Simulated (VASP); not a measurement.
**Sc: single point with revPBE+D3(BJ)**

The system is Sc.

```
CELL_PARAMETERS angstrom
-1.89442 1.91682 1.71360
1.92088 -1.89810 1.72223
1.91360 1.91727 -1.69270
ATOMIC_POSITIONS crystal
Sc 0.99574 0.99672 0.99798
```

This cell differs from its parent crystal: the cell strained at random.

- Program: VASP 6.6.1
- Task: single point
- Functional: revPBE
- Dispersion: D3(BJ)
- Potentials or basis: VASP PAW PBE potentials, release 64 (Sc_sv)
- Cutoff: 520 eV
- k mesh: 8 × 8 × 7
- Occupations: tetrahedron, width 0.05 eV
- Spin: no spin polarisation
- Dipole correction: no
- k mesh for the DOS: 12 × 12 × 11
- Occupations for the DOS: tetrahedron
- Further INCAR settings: ALGO = Fast; EDIFF = 1e-07

```
Valence electrons inside the program's atomic spheres : Sc 9.34
Dispersion energy per atom                            : -0.694 eV
```

Levels at points of the mesh, in eV from the Fermi level:
```csv
k point,band 1,band 2,band 3,band 4,band 5,band 6,band 7,band 8,band 9
"(0.00, 0.00, 0.00)",-49.77,-28.16,-28.15,-28.12,-5.19,1.01,1.66,1.75,2.33
"(0.50, 0.00, 0.00)",-49.71,-28.49,-28.27,-28.16,-1.70,0.06,0.54,2.76,3.48
"(0.00, 0.50, 0.00)",-49.72,-28.49,-28.27,-28.17,-1.71,0.05,0.52,2.77,3.49
"(0.50, 0.50, 0.00)",-49.72,-28.52,-28.22,-28.14,-1.82,0.07,0.87,2.22,2.83
```

It took 99 s on 1 thread of Intel(R) Xeon(R) Platinum 8259CL CPU @ 2.50GHz (Skylake/Cascade Lake), on a shared host, peak memory 0.31 GiB.

Caveat: the cell differs from its parent crystal (the cell strained at random); three body term missing.
